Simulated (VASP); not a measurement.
# TiO2 (P4_2/mnm) in VASP: relaxation of cell and atoms with PBEsol

Aim: the relaxation of cell and atoms of TiO2 with PBEsol.

All numbers are computed with VASP 6.6.1; they aren't measurements. Logs are shortened: lines on timing, memory, paths and dates and some standing lists are left out, and cuts for length are marked.

## Step 1: The cell of the first run

It takes space group P4_2/mnm (No. 136, tetragonal). Conventional cell: a = 4.594 Å, b = 4.594 Å, c = 2.959 Å, α = 90.00°, β = 90.00°, γ = 90.00°. Ti (site symmetry mmm) has 6 O at 1.94 to 1.99 Å within 2.6 Å. Within 2.6 Å of O (site symmetry m2m) lie 3 Ti at 1.94 to 1.99 Å and 1 O at 2.52 Å.

## Step 2: Relaxation of cell and atoms, PBEsol

INCAR

```
SYSTEM = TiO2
  ALGO = Normal
  EDIFF = 1E-6
  EDIFFG = -0.005
  ENCUT = 600
  GGA = PS
  IBRION = 2
  ISIF = 3
  ISMEAR = 0
  LASPH = .True.
  LCHARG = .False.
  LREAL = .False.
  LWAVE = .False.
  NELM = 100
  NSW = 100
  PREC = Accurate
  SIGMA = 0.02
```

KPOINTS

```
k-points
0
Gamma
  6 6 10
  0 0 0
```

POSCAR

```
TiO2
1.0
    4.5940000000      0.0000000000      0.0000000000
    0.0000000000      4.5940000000      0.0000000000
    0.0000000000      0.0000000000      2.9590000000
Ti O
2 4
Direct
    0.0000000000      0.0000000000      0.0000000000
    0.5000000000      0.5000000000      0.5000000000
    0.3060000000      0.3060000000      0.0000000000
    0.1940000000      0.8060000000      0.5000000000
    0.6940000000      0.6940000000      0.0000000000
    0.8060000000      0.1940000000      0.5000000000
```

Potentials or basis: VASP PAW PBE potentials, release 64 (Ti_sv, O).

Run with:

```sh
$ cat potpaw_PBE.64/Ti_sv/POTCAR potpaw_PBE.64/O/POTCAR > POTCAR
$ mpirun -np 1 vasp_std > vasp.out
```

OUTCAR:

```text
SYSTEM = TiO2
   EDIFF = 1E-6
   EDIFFG = -0.005
   ENCUT = 600
   GGA = PS
   IBRION = 2
   ISIF = 3
   ISMEAR = 0
   LASPH = .True.
   LREAL = .False.
   NELM = 100
   NSW = 100
   PREC = Accurate

 ion  position               nearest neighbor table
   1  0.000  0.000  0.000-   4 1.94   6 1.94   4 1.94   6 1.94   5 1.99   3 1.99
   2  0.500  0.500  0.500-   3 1.94   5 1.94   3 1.94   5 1.94   4 1.99   6 1.99
   3  0.306  0.306  0.000-   2 1.94   2 1.94   1 1.99
   4  0.194  0.806  0.500-   1 1.94   1 1.94   2 1.99
   5  0.694  0.694  0.000-   2 1.94   2 1.94   1 1.99
   6  0.806  0.194  0.500-   1 1.94   1 1.94   2 1.99

  LATTYP: Found a simple tetragonal cell.
 ALAT       =     4.5940000000
 C/A-ratio  =     0.6441010013

  Lattice vectors:

 A1 = (   4.5940000000,   0.0000000000,   0.0000000000)
 A2 = (   0.0000000000,   4.5940000000,   0.0000000000)
 A3 = (   0.0000000000,   0.0000000000,   2.9590000000)

Analysis of symmetry for initial positions (statically):
=====================================================================
 Subroutine PRICEL returns:
 Original cell was already a primitive cell.

 Routine SETGRP: Setting up the symmetry group for a
 simple tetragonal supercell.

 Subroutine GETGRP returns: Found 16 space group operations
 (whereof  8 operations were pure point group operations)
 out of a pool of 16 trial point group operations.

The static configuration has the point symmetry D_2h.
 The point group associated with its full space group is D_4h.

Analysis of symmetry for dynamics (positions and initial velocities):
=====================================================================
 Subroutine PRICEL returns:
 Original cell was already a primitive cell.

 Routine SETGRP: Setting up the symmetry group for a
 simple tetragonal supercell.

 Subroutine GETGRP returns: Found 16 space group operations
 (whereof  8 operations were pure point group operations)
 out of a pool of 16 trial point group operations.

The dynamic configuration has the point symmetry D_2h.
 The point group associated with its full space group is D_4h.

 Subroutine INISYM returns: Found 16 space group operations
 (whereof  8 operations are pure point group operations),
 and found     1 'primitive' translations

----------------------------------------------------------------------------------------

                                     Primitive cell

  volume of cell :      62.4492

  direct lattice vectors                    reciprocal lattice vectors
     4.594000000  0.000000000  0.000000000     0.217675229  0.000000000  0.000000000
     0.000000000  4.594000000  0.000000000     0.000000000  0.217675229  0.000000000
     0.000000000  0.000000000  2.959000000     0.000000000  0.000000000  0.337952011

  length of vectors
     4.594000000  4.594000000  2.959000000     0.217675229  0.217675229  0.337952011

  position of ions in fractional coordinates (direct lattice)
     0.000000000  0.000000000  0.000000000
     0.500000000  0.500000000  0.500000000
     0.306000000  0.306000000  0.000000000
     0.194000000  0.806000000  0.500000000
     0.694000000  0.694000000  0.000000000
     0.806000000  0.194000000  0.500000000

  ion indices of the primitive-cell ions
   primitive index   ion index
                 1           1
                 2           2
                 3           3
                 4           4
                 5           5
                 6           6

----------------------------------------------------------------------------------------

 KPOINTS: k-points

Automatic generation of k-mesh.
 Grid dimensions read from file:
 generate k-points for:    6    6   10

 Generating k-lattice:

  Cartesian coordinates                     Fractional coordinates (reciprocal lattice)
     0.036279205  0.000000000  0.000000000     0.166666667  0.000000000  0.000000000
     0.000000000  0.036279205  0.000000000     0.000000000  0.166666667  0.000000000
     0.000000000  0.000000000  0.033795201     0.000000000  0.000000000  0.100000000

  Length of vectors
     0.036279205  0.036279205  0.033795201

  Shift w.r.t. Gamma in fractional coordinates (k-lattice)
     0.000000000  0.000000000  0.000000000

 Subroutine IBZKPT returns following result:
 ===========================================

 Found     60 irreducible k-points:

 Following reciprocal coordinates:
            Coordinates               Weight
  0.000000  0.000000  0.000000      1.000000
  0.166667  0.000000  0.000000      4.000000
  0.333333  0.000000  0.000000      4.000000
  0.500000  0.000000  0.000000      2.000000
  0.166667  0.166667  0.000000      4.000000
  0.333333  0.166667  0.000000      8.000000
[... 16 lines left out ...]
  0.333333  0.000000  0.200000      8.000000
  0.500000  0.000000  0.200000      4.000000
 [... further k-points ...]
   k-points           NKPTS =     60   k-points in BZ     NKDIM =     60   number of bands    NBANDS=     28
   number of dos      NEDOS =    301   number of ions     NIONS =      6
   total plane-waves  NPLWV =  38400
   dimension x,y,z NGX =    40 NGY =   40 NGZ =   24
   dimension x,y,z NGXF=    80 NGYF=   80 NGZF=   48
   ions per type =               2   4
   NGX,Y,Z   is equivalent  to a cutoff of  14.48, 14.48, 13.48 a.u.
   NGXF,Y,Z  is equivalent  to a cutoff of  28.95, 28.95, 26.97 a.u.
 SYSTEM =  TiO2
   PREC   = accura    normal or accurate (medium, high low for compatibility)
   ISTART =      0    job   : 0-new  1-cont  2-samecut
   ICHARG =      2    charge: 1-file 2-atom 10-const
   ISPIN  =      1    spin polarized calculation?
   LNONCOLLINEAR =      F non collinear calculations
   LSORBIT =      F    spin-orbit coupling
   LASPH  =      T    aspherical Exc in radial PAW
   ENCUT  =  600.0 eV  44.10 Ry    6.64 a.u.   9.18  9.18  5.91*2*pi/ulx,y,z
   NELM   =    100;   NELMIN=  2; NELMDL= -5     # of ELM steps
   EDIFF  = 0.1E-05   stopping-criterion for ELM
   LREAL  =      F    real-space projection
   EDIFFG = -.5E-02   stopping-criterion for IOM
   NSW    =    100    number of steps for IOM
   IBRION =      2    ionic relax: 0-MD 1-quasi-New 2-CG
   NFREE  =      1    steps in history (QN), initial steepest desc. (CG)
   ISIF   =      3    stress and relaxation
   ISYM   =      2    0-nonsym 1-usesym 2-fastsym
   POTIM  = 0.5000    time-step for ionic-motion
   TEBEG  =    0.0;   TEEND  =   0.0 temperature during run
   PSTRESS=    0.0 pullay stress
   NELECT =      48.0000    total number of electrons
   NUPDOWN=      -1.0000    fix difference up-down
   EMIN   =  10.00;   EMAX   =-10.00  energy-range for DOS
   EFERMI =   0.00;   METHOD = LEGACY
   ISMEAR =     0;   SIGMA  =   0.02  broadening in eV -4-tet -1-fermi 0-gaus
   EFERMI_NEDOS =   21; number of points for ismear=-14 and -15
   IALGO  =     38    algorithm
   IMIX   =      4    mixing-type and parameters
     AMIX     =   0.40;   BMIX     =  1.00
     AMIX_MAG =   1.60;   BMIX_MAG =  1.00
  volume/ion in A,a.u.               =      10.41        70.24
  Fermi-wavevector in a.u.,A,eV,Ry     =   1.499614  2.833860 30.597370  2.248843
  Thomas-Fermi vector in A             =   2.611221
   LORBIT       =      0    0 simple, 1 ext, 2 COOP (PROOUT), +10 PAW based schemes
   GGA     = PS    functional components
   LHFCALC =     F    Hartree Fock is set to
   AEXX    =    0.0000 exact exchange contribution
   IVDW    =     0    specifies the selected vdW correction
   LEPSILON=     F    determine dielectric tensor
   LRPA    =     F    only Hartree local field effects (RPA)
 conjugate gradient relaxation of ions
 non-spin polarized calculation
 Gauss-broadening in eV      SIGMA  =   0.02
  energy-cutoff  :      600.00
  volume of cell :       62.45
 maximum number of plane-waves:      2104
 NGX is ok and might be reduce to    40

--------------------------------------- Ionic step        1  -------------------------------------------

 number of electron      47.9999988 magnetization

 Free energy of the ion-electron system (eV)
  ---------------------------------------------------
  ext. energy  EPLUGINS =         0.00000000
  ---------------------------------------------------
  free energy    TOTEN  =       -56.10109908 eV

  energy without entropy =      -56.10109908  energy(sigma->0) =      -56.10109908

------------------------ aborting loop because EDIFF is reached ----------------------------------------

  FORCE on cell =-STRESS in cart. coord.  units (eV):
  Direction    XX          YY          ZZ          XY          YZ          ZX
  --------------------------------------------------------------------------------------
  -------------------------------------------------------------------------------------
  Total       -0.2404206     -0.2404206     -0.9368736      0.0000000      0.0000000      0.0000000
  in kB       -6.1681559     -6.1681559    -24.0361353      0.0000000      0.0000000      0.0000000
  external PRESSURE =     -12.1241490 kB  Pullay stress =       0.0000000 kB
[... 145 lines left out ...]
  energy  without entropy=      -56.1074994330  energy(sigma->0) =      -56.10749943

--------------------------------------- Ionic step        5  -------------------------------------------

 number of electron      47.9999990 magnetization

 Free energy of the ion-electron system (eV)
  ---------------------------------------------------
  ext. energy  EPLUGINS =         0.00000000
  ---------------------------------------------------
  free energy    TOTEN  =       -56.10796676 eV

  energy without entropy =      -56.10796676  energy(sigma->0) =      -56.10796676

 E-fermi :   4.9275     XC(G=0): -11.7352

 val. band max:        4.7895691402   @ k =   0.0000   0.0000   0.0000
 cond. band min:       6.6215929948   @ k =   0.0000   0.0000   0.0000
 fundamental gap:      1.8320238546
 Fermi energy:         4.9275019768

 k-point     1 :       0.0000    0.0000    0.0000
  band No.  band energies     occupation
      1     -51.8442      2.00000
      2     -51.8260      2.00000
      3     -28.2735      2.00000
      4     -28.2735      2.00000
      5     -28.1003      2.00000
      6     -28.1003      2.00000
[... 733 lines left out ...]
     27       7.9307      0.00000
     28       7.9307      0.00000

 [... further k-points ...]
[... 5 lines left out ...]
  --------------------------------------------------------------------------------------
  -------------------------------------------------------------------------------------
  Total       -0.0010509     -0.0010509     -0.0184666     -0.0000000      0.0000000      0.0000000
  in kB       -0.0271374     -0.0271374     -0.4768777     -0.0000000      0.0000000      0.0000000
  external PRESSURE =      -0.1770508 kB  Pullay stress =       0.0000000 kB
[... 21 lines left out ...]
  FREE ENERGIE OF THE ION-ELECTRON SYSTEM (eV)
  ---------------------------------------------------
  free  energy   TOTEN  =       -56.1079667610 eV

  energy  without entropy=      -56.1079667610  energy(sigma->0) =      -56.10796676

 reached required accuracy - stopping structural energy minimisation
```

Run time: 5.3 min. Hardware: 1 thread of AMD EPYC 7R13, shared host; peak memory 0.26 GiB.

What came out:

```yaml
Free_energy: -56.1080 eV
Relaxed_volume: 10.34 Å³/atom
Relaxed_cell: a = 4.592 Å, b = 4.592 Å, c = 2.942 Å, α = 90.00°, β = 90.00°, γ = 90.00°
Space_group_after_relaxing_to_0.1_Å: P4_2/mnm (No. 136)
Energy_gained_by_relaxing: 1.1 meV/atom
Ionic_steps: 5
Pressure_after_relaxing: 0.0 GPa
Band_gap_on_the_k_mesh: 1.83 eV
```

Step by step:
| step | energy change (eV) | largest force (eV/Å) | pressure (GPa) | volume (Å³) |
| --- | --- | --- | --- | --- |
| 1 | 0.0000 | 0.1855 | -1.21 | 62.45 |
| 2 | -0.0054 | 0.0653 | 1.33 | 61.74 |
| 3 | -0.0058 | 0.0912 | 0.78 | 61.89 |
| 4 | -0.0064 | 0.0619 | -0.49 | 62.14 |
| 5 | -0.0069 | 0.0017 | -0.02 | 62.04 |

Final structure:
```
Ti O
1.0
     4.59234    0.00000    0.00000
     0.00000    4.59234    0.00000
     0.00000    0.00000    2.94187
Ti O
2 4
Direct
  0.00000 0.00000 0.00000
  0.50000 0.50000 0.50000
  0.30431 0.30431 0.00000
  0.19569 0.80431 0.50000
  0.69569 0.69569 0.00000
  0.80431 0.19569 0.50000
```

Caveat: the PAW data sets were made with another functional, which shifts forces and pressure a little.
